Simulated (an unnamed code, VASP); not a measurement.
# One calculation of CdInS2, two programs

```xyz
4
Lattice="4.0864 0.0000 0.0000 -2.0432 3.5389 0.0000 0.0000 0.0000 6.1116" Properties=species:S:1:pos:R:3 pbc="T T T"
Cd    0.0000    0.0000    0.0000
In    0.0000    0.0000    3.0558
S     2.0432    1.1796    4.8558
S     0.0000    2.3593    1.2558
```

Alike in both runs: task single point; functional PBE; k mesh 12 × 12 × 6; occupations gaussian, width 0.15 eV; no spin polarisation.

|  | VASP | unnamed code |
| --- | --- | --- |
| version | VASP 6.6.1 | unnamed code |
| potentials or method | VASP PAW PBE potentials, release 64 (Cd, In_d, S) | scalar-relativistic, plane waves, PAW |
| plane-wave cutoff (eV) | 520 | 420 |
| valence electrons in the cell | 37 | 45 |

The unnamed code gave:

```
gap on the k mesh at the Fermi level (eV)                     : none
pressure (GPa)                                                : 3.3
traceless stress, the component that is largest in VASP (GPa) : 6.08
rms of the force components (eV/Å)                            : 0.449
```

**Question.** Estimate VASP's values.

**Answer.** gap on the k mesh at the Fermi level (eV): none; pressure (GPa): 3.5; traceless stress, the component that is largest in VASP (GPa): 6.04; rms of the force components (eV/Å): 0.462.

Atom by atom the forces differ by 0.013 eV/Å (rms over components). A gap of «none» marks a metal or a gap that the smearing closes. The functional is the same, so the differences come from potentials, cutoffs and numerics. VASP's potentials hold 37 valence electrons a cell and the unnamed code's 45, so a difference there can come from the potentials and not from the codes.

Run times:

|  | VASP | unnamed code |
| --- | --- | --- |
| wall time | not given | 7.9 s |
| run on | 1 core | 2 threads |
| processor | Intel Xeon 8259CL | Intel Xeon at 2.7 GHz |
| launch command | `mpirun -np 1 vasp_std > vasp.out` | `dft run input.yaml --threads 2 --pin off --max-ram 4096MiB --backend cpu --events-out ev --progress --plain --runs-dir out` |

Each time is that of a single run on a shared host, so it is rough. A time includes anything else that the run computed. The unnamed code was a development build. These times show the scale of the cost.
